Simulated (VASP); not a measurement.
Crystal: Ir.

```xyz
1
Lattice="0.0000 1.9156 1.9156 1.9156 0.0000 1.9156 1.9156 1.9156 0.0000" Properties=species:S:1:pos:R:3 pbc="T T T"
Ir    0.0000    0.0000    0.0000
```

| Quantity | Value |
| --- | --- |
| Program | VASP 6.6.1 |
| Task | relaxation of cell and atoms |
| Functional | PBE |
| Potentials or basis | VASP PAW PBE potentials, release 64 (Ir) |
| Cutoff | 500 eV |
| k mesh | 14 × 14 × 14 |
| Occupations | fermi-dirac, width 0.1 eV |
| Spin | no spin polarisation |

At the start: pressure 12.6 GPa; volume 14.06 Å³/atom.

**Question.** How do energy, volume and symmetry change on relaxing?

**Answer.** Over 4 steps the energy falls by 18.0 meV/atom and the volume is 14.54 Å³/atom (+3.4 %); space group Fm-3m (No. 225, to 0.1 Å) before and after.

Step by step:
| step | energy change (eV) | largest force (eV/Å) | pressure (GPa) | volume (Å³) |
| --- | --- | --- | --- | --- |
| 1 | 0.0000 | 0.0000 | 12.59 | 14.06 |
| 2 | 0.1901 | 0.0000 | -30.89 | 16.43 |
| 3 | -0.0179 | 0.0000 | -0.63 | 14.56 |
| 4 | -0.0180 | 0.0000 | -0.06 | 14.54 |

Final structure:
```yaml
crystal:
  lattice:
    - [0.00000, 1.93701, 1.93701]
    - [1.93701, 0.00000, 1.93701]
    - [1.93701, 1.93701, 0.00000]
  atoms:
    - { symbol: Ir, position: [0.00000, 0.00000, 0.00000] }
```

Time and hardware: the PBE cell relaxation behind this took 25 s of wall time on one MPI rank of Intel Xeon 8481C. Command: `mpirun -np 1 vasp_std > vasp.out`. The host was shared with other jobs, which can slow a run.
